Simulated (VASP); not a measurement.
Co: electric field gradients with PBE+D3(BJ)

The system is Co.

```xyz
2
Lattice="2.4720 0.0000 0.0000 -1.2360 2.1408 0.0000 0.0000 0.0000 4.0211" Properties=species:S:1:pos:R:3 pbc="T T T"
Co    0.0000    1.4272    1.0053
Co    1.2360    0.7136    3.0159
```

```
Program                : VASP 6.6.1
Task                   : electric field gradients
Functional             : PBE
Dispersion             : D3(BJ)
Potentials or basis    : VASP PAW PBE potentials, release 64 (Co)
Cutoff                 : 520 eV
k mesh                 : 6 × 6 × 4
Occupations            : gaussian, width 0.1 eV
Spin                   : no spin polarisation
Dipole correction      : no
Further INCAR settings : ALGO = Normal; EDIFF = 1e-08; NBANDS = 16
```

- Pressure: -14.2 GPa
- Band gap on the k mesh: zero (band 9 reaches 10.81 eV, above the bottom of band 10 at 9.40 eV)
- Dispersion energy per atom: -0.425 eV

Stress tensor (GPa, compression positive):
```
-12.50   0.00   0.00
  0.00 -12.50   0.00
  0.00   0.00 -17.64
```

Levels at points of the mesh, in eV from the Fermi level:
| k point | band 7 | band 8 | band 9 | band 10 | band 11 | band 12 |
| --- | --- | --- | --- | --- | --- | --- |
| (0.00, 0.00, 0.00) | -1.39 | -1.01 | -1.01 | -0.04 | 0.15 | 0.15 |
| (0.50, 0.00, 0.00) | -1.38 | 0.34 | 0.39 | 0.49 | 2.01 | 3.99 |
| (0.00, 0.00, 0.50) | -1.79 | -1.79 | -0.17 | -0.17 | -0.17 | -0.17 |
| (0.50, 0.00, 0.50) | -0.27 | -0.27 | 0.43 | 0.43 | 1.98 | 1.98 |

Electric field gradients, principal values (V/Å²):
```tsv
atom	least	middle	greatest (by size)
1 Co	-5.101	-5.104	10.205
2 Co	-5.101	-5.104	10.205
```

Run time: 5.2 s on 1 thread of Intel(R) Xeon(R) 6975P-C (Granite Rapids) (shared host), peak memory 0.13 GiB.

Caveat: the k points lie up to 0.49 Å⁻¹ apart; without QUAD_EFG the Cq values of the log hold for a quadrupole moment of 1 mb, not for the nuclei; the run has no spin polarisation; pairwise dispersion overbinds metals, which lowers pressure and volume. Spin polarisation is off, so any magnetic state and its effect on volume and gap are missing.
